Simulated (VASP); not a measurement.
## Te2Mo: single point with r2SCAN

Crystal: Te2Mo.

```xyz
6
Lattice="3.4713 0.0000 0.0000 -1.7356 3.0062 0.0000 0.0000 0.0000 13.8931" Properties=species:S:1:pos:R:3 pbc="T T T"
Mo    0.0000    2.0041    3.4733
Mo    1.7356    1.0021   10.4199
Te    1.7356    1.0021    5.2877
Te    1.7356    1.0021    1.6589
Te    0.0000    2.0041   12.2343
Te    0.0000    2.0041    8.6055
```

This cell differs from its parent crystal: strain -2.0%.

| Quantity | Value |
| --- | --- |
| Program | VASP 6.6.1 |
| Task | single point |
| Functional | r2SCAN |
| Potentials or basis | VASP PAW PBE potentials, release 64 (Mo_sv, Te) |
| Cutoff | 520 eV |
| k mesh | 12 × 12 × 2 |
| Occupations | gaussian, width 0.01 eV |
| Spin | no spin polarisation |
| Dipole correction | no |
| Further INCAR settings | ALGO = Normal; EDIFF = 1e-06; NBANDS = 35 |

The pressure is 4.6 GPa and the largest force is 0.010 eV/Å. The band gap on the k mesh is 0.87 eV (least direct gap 1.22 eV).

Forces in eV/Å, atoms in the order of the input:
```
Mo   0.000  0.000  0.000
Mo   0.000  0.000  0.000
Te   0.000  0.000 -0.010
Te   0.000  0.000  0.010
Te   0.000  0.000 -0.010
Te   0.000  0.000  0.010
```

Stress tensor (GPa, compression positive):
```
5.29 0.00 0.00
0.00 5.29 0.00
0.00 0.00 3.18
```

Levels at points of the mesh, in eV from the valence-band top:
```csv
k point,band 22,band 23,band 24,band 25,band 26,band 27,band 28,band 29,band 30,band 31
"(0.00, 0.00, 0.00)",-1.03,-0.99,-0.99,-0.41,0.00,3.22,3.22,3.37,3.37,3.45
"(0.50, 0.00, 0.00)",-2.02,-1.05,-1.02,-0.57,-0.24,1.52,1.58,1.68,2.07,2.94
"(0.00, 0.00, 0.50)",-1.01,-1.01,-1.01,-0.11,-0.11,3.26,3.26,3.26,3.26,3.63
"(0.50, 0.00, 0.50)",-2.13,-1.01,-1.01,-0.41,-0.41,1.54,1.54,1.89,1.89,3.41
```

Wall time 7.2 min on 1 thread of AMD EPYC 9R45 96-Core Processor (Zen 5), with other jobs on the host, peak memory 0.38 GiB.

Caveat: the cell differs from its parent crystal (strain -2.0%); the cell stands under pressure; the PAW data sets were made with another functional, which shifts forces and pressure a little; spin-orbit coupling is left out, which moves the levels of the heavy elements. A k mesh can miss the band edges.
